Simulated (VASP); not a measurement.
# TiCo2 (Fd-3m) in VASP: further runs, part 2 of 2

VASP 6.6.1. The steps go on from the part before.

## 3. Relaxation of cell and atoms, PBEsol, collinear spin

File INCAR:

```
PREC = Accurate
ENCUT = 600
EDIFF = 1E-7
ISMEAR = 0
SIGMA = 0.1
LREAL = False
LASPH = True
NELM = 150
ALGO = Normal
ISIF = 3
LWAVE = False
LCHARG = False
ISPIN = 2
MAGMOM = -0.03 -0.03 0.15 0.15 0.15 0.15
LORBIT = 11
LMAXMIX = 4
GGA = PS
IBRION = 2
NSW = 100
EDIFFG = -0.005
```

File KPOINTS:

```
Automatic mesh
0
Gamma
  10 10 10
```

File POSCAR:

```
TiCo2
1.0
    0.0000000000      3.2763183460      3.2763183460
    3.2763183460      0.0000000000      3.2763183460
    3.2763183460      3.2763183460      0.0000000000
Ti Co
2 4
Direct
    0.5000000000      0.5000000000      0.5000000000
    0.7500000000      0.7500000000      0.7500000000
    0.1250000000      0.1250000000      0.1250000000
    0.6250000000      0.1250000000      0.1250000000
    0.1250000000      0.1250000000      0.6250000000
    0.1250000000      0.6250000000      0.1250000000
```

Potentials or basis: VASP PAW PBE potentials, release 64 (Ti_sv, Co).

The run is started by

```console
cat potpaw_PBE.64/Ti_sv/POTCAR potpaw_PBE.64/Co/POTCAR > POTCAR
mpirun -np 1 vasp_std > vasp.out
```

OUTCAR:

```text
PREC = Accurate
   ENCUT = 600
   EDIFF = 1E-7
   ISMEAR = 0
   LREAL = False
   LASPH = True
   NELM = 150
   ISIF = 3
   ISPIN = 2
   LORBIT = 11
   GGA = PS
   IBRION = 2
   NSW = 100
   EDIFFG = -0.005

 ion  position               nearest neighbor table
   1  0.500  0.500  0.500-   3 2.72   5 2.72   6 2.72   3 2.72   4 2.72   5 2.72   3 2.72   4 2.72
                             6 2.72   4 2.72   5 2.72   6 2.72   2 2.84   2 2.84   2 2.84   2 2.84
   2  0.750  0.750  0.750-   4 2.72   5 2.72   6 2.72   3 2.72   4 2.72   6 2.72   3 2.72   4 2.72
                             5 2.72   3 2.72   5 2.72   6 2.72   1 2.84   1 2.84   1 2.84   1 2.84
   3  0.125  0.125  0.125-   4 2.32   5 2.32   6 2.32   5 2.32   6 2.32   4 2.32   1 2.72   2 2.72
                             1 2.72   2 2.72   1 2.72   2 2.72
   4  0.625  0.125  0.125-   3 2.32   5 2.32   6 2.32   3 2.32   5 2.32   6 2.32   2 2.72   1 2.72
                             1 2.72   2 2.72   2 2.72   1 2.72
   5  0.125  0.125  0.625-   3 2.32   3 2.32   4 2.32   6 2.32   6 2.32   4 2.32   1 2.72   2 2.72
                             1 2.72   2 2.72   1 2.72   2 2.72
   6  0.125  0.625  0.125-   3 2.32   5 2.32   3 2.32   4 2.32   5 2.32   4 2.32   2 2.72   1 2.72
                             2 2.72   2 2.72   1 2.72   1 2.72

  LATTYP: Found a face centered cubic cell.
 ALAT       =     6.5526366920

  Lattice vectors:

 A1 = (   0.0000000000,   3.2763183460,   3.2763183460)
 A2 = (   3.2763183460,   0.0000000000,   3.2763183460)
 A3 = (   3.2763183460,   3.2763183460,   0.0000000000)

Analysis of symmetry for initial positions (statically):
=====================================================================
 Subroutine PRICEL returns:
 Original cell was already a primitive cell.

 Routine SETGRP: Setting up the symmetry group for a
 face centered cubic supercell.

 Subroutine GETGRP returns: Found 48 space group operations
 (whereof 24 operations were pure point group operations)
 out of a pool of 48 trial point group operations.

The static configuration has the point symmetry T_d .
 The point group associated with its full space group is O_h .

Analysis of symmetry for dynamics (positions and initial velocities):
=====================================================================
 Subroutine PRICEL returns:
[... 181 lines left out ...]
  ext. energy  EPLUGINS =         0.00000000
  ---------------------------------------------------
  free energy    TOTEN  =       -49.74400686 eV

  energy without entropy =      -49.70236680  energy(sigma->0) =      -49.72318683

------------------------ aborting loop because EDIFF is reached ----------------------------------------

  FORCE on cell =-STRESS in cart. coord.  units (eV):
  Direction    XX          YY          ZZ          XY          YZ          ZX
  --------------------------------------------------------------------------------------
  -------------------------------------------------------------------------------------
  Total       -0.3328026     -0.3328026     -0.3328026      0.0000000      0.0000000      0.0000000
  in kB       -7.5806950     -7.5806950     -7.5806950      0.0000000      0.0000000      0.0000000
  external PRESSURE =      -7.5806950 kB  Pullay stress =       0.0000000 kB
[... 67 lines left out ...]
--------------------------------------- Ionic step        3  -------------------------------------------

 number of electron      60.0000012 magnetization      -0.0000617

 Free energy of the ion-electron system (eV)
  ---------------------------------------------------
  ext. energy  EPLUGINS =         0.00000000
  ---------------------------------------------------
  free energy    TOTEN  =       -49.74454558 eV

  energy without entropy =      -49.70309661  energy(sigma->0) =      -49.72382109

 E-fermi :  10.6599     XC(G=0): -13.3434

 val. band max:       10.6483452572   @ k =   0.5000   0.4000   0.0000
 cond. band min:      10.6641424436   @ k =   0.5000   0.3000   0.1000
 fundamental gap:      0.0157971864
 Fermi energy:        10.6599091597

 spin component 1

 k-point     1 :       0.0000    0.0000    0.0000
  band No.  band energies     occupation
      1     -46.1775      1.00000
      2     -46.0662      1.00000
      3     -22.5969      1.00000
      4     -22.5969      1.00000
      5     -22.5969      1.00000
      6     -22.3637      1.00000
[... 925 lines left out ...]
     35      11.7941      0.00000
     36      12.3174      0.00000

 [... further k-points ...]

 spin component 2

 k-point     1 :       0.0000    0.0000    0.0000
  band No.  band energies     occupation
      1     -46.1774      1.00000
      2     -46.0662      1.00000
      3     -22.5969      1.00000
      4     -22.5969      1.00000
      5     -22.5969      1.00000
      6     -22.3637      1.00000
[... 960 lines left out ...]
  FREE ENERGIE OF THE ION-ELECTRON SYSTEM (eV)
  ---------------------------------------------------
  free  energy   TOTEN  =       -49.7445455754 eV

  energy  without entropy=      -49.7030966136  energy(sigma->0) =      -49.72382109

 reached required accuracy - stopping structural energy minimisation

 total charge

# of ion       s       p       d       tot
------------------------------------------
    1        2.231   6.168   1.868  10.267
    2        2.231   6.168   1.868  10.267
    3        0.568   0.613   7.356   8.537
    4        0.568   0.613   7.356   8.537
    5        0.568   0.613   7.356   8.537
    6        0.568   0.613   7.356   8.537
--------------------------------------------------
tot          6.732  14.789  33.160  54.681

 magnetization (x)

# of ion       s       p       d       tot
------------------------------------------
    1        0.000   0.000   0.000   0.000
    2        0.000   0.000   0.000   0.000
    3       -0.000   0.000  -0.000  -0.000
    4       -0.000   0.000  -0.000  -0.000
    5       -0.000   0.000  -0.000  -0.000
    6       -0.000   0.000  -0.000  -0.000
--------------------------------------------------
tot          0.000   0.000  -0.000  -0.000
```

OSZICAR:

```text
N       E                     dE             d eps       ncg     rms          rms(c)
DAV:   1     0.622451998080E+03    0.62245E+03   -0.30299E+04  6768   0.245E+03
DAV:   2     0.174156440537E+02   -0.60504E+03   -0.59403E+03  6768   0.571E+02
[... 43 lines left out ...]
DAV:   7    -0.497445492612E+02   -0.14741E-04   -0.80932E-05  9856   0.747E-02    0.476E-02
DAV:   8    -0.497445460335E+02    0.32277E-05   -0.59692E-05  9344   0.605E-02    0.776E-03
DAV:   9    -0.497445458504E+02    0.18304E-06   -0.77302E-06 10780   0.186E-02    0.309E-03
DAV:  10    -0.497445457052E+02    0.14527E-06   -0.28166E-07  6160   0.480E-03    0.169E-03
DAV:  11    -0.497445455789E+02    0.12628E-06   -0.27321E-07  6220   0.380E-03    0.349E-04
DAV:  12    -0.497445455754E+02    0.34761E-08   -0.34939E-08  3992   0.162E-03
   3 F= -.49744546E+02 E0= -.49723821E+02  d E =-.538714E-03  mag=    -0.0001
```

CONTCAR:

```text
TiCo2
   1.00000000000000
    -0.0000000000000000    3.2727535925418914    3.2727535925418914
     3.2727535925418914    0.0000000000000000    3.2727535925418914
     3.2727535925418914    3.2727535925418914    0.0000000000000000
  Ti              Co
     2     4
Direct
     0.5000000000000000    0.5000000000000000    0.5000000000000000
     0.7500000000000000    0.7500000000000000    0.7500000000000000
     0.1250000000000000    0.1250000000000000    0.1250000000000000
     0.6250000000000000    0.1250000000000000    0.1250000000000000
     0.1250000000000000    0.1250000000000000    0.6250000000000000
     0.1250000000000000    0.6250000000000000    0.1250000000000000

  0.00000000E+00  0.00000000E+00  0.00000000E+00
  0.00000000E+00  0.00000000E+00  0.00000000E+00
  0.00000000E+00  0.00000000E+00  0.00000000E+00
  0.00000000E+00  0.00000000E+00  0.00000000E+00
  0.00000000E+00  0.00000000E+00  0.00000000E+00
  0.00000000E+00  0.00000000E+00  0.00000000E+00
```

It took 19 min on 1 thread of Intel Xeon Platinum 8488C (Sapphire Rapids), shared host; peak memory 0.45 GiB.

Results:

| Property | Result |
| --- | --- |
| Free energy | -49.7445 eV |
| Relaxed volume | 11.68 Å³/atom |
| Relaxed cell | a = 4.628 Å, b = 4.628 Å, c = 4.628 Å, α = 60.00°, β = 60.00°, γ = 60.00° |
| Space group after relaxing (to 0.1 Å) | Fd-3m (No. 227) |
| Energy gained by relaxing | 0.1 meV/atom |
| Ionic steps | 3 |
| Pressure after relaxing | 0.0 GPa |
| Band gap on the k mesh | zero (filled and empty bands overlap) |
| Net moment | 0.00 μB per cell |
| Valence electrons inside the program's atomic spheres | Ti 10.27; Co 8.54 |

The path:
| step | energy change (eV) | largest force (eV/Å) | pressure (GPa) | volume (Å³) |
| --- | --- | --- | --- | --- |
| 1 | 0.0000 | 0.0000 | -0.76 | 70.34 |
| 2 | 0.0006 | 0.0000 | 1.10 | 69.77 |
| 3 | -0.0005 | 0.0000 | 0.01 | 70.11 |

Final structure:
```
Ti Co
1.0
     0.00000    3.27275    3.27275
     3.27275    0.00000    3.27275
     3.27275    3.27275    0.00000
Ti Co
2 4
Direct
  0.50000 0.50000 0.50000
  0.75000 0.75000 0.75000
  0.12500 0.12500 0.12500
  0.62500 0.12500 0.12500
  0.12500 0.12500 0.62500
  0.12500 0.62500 0.12500
```

Caveat: the PAW data sets were made with another functional, which shifts forces and pressure a little.
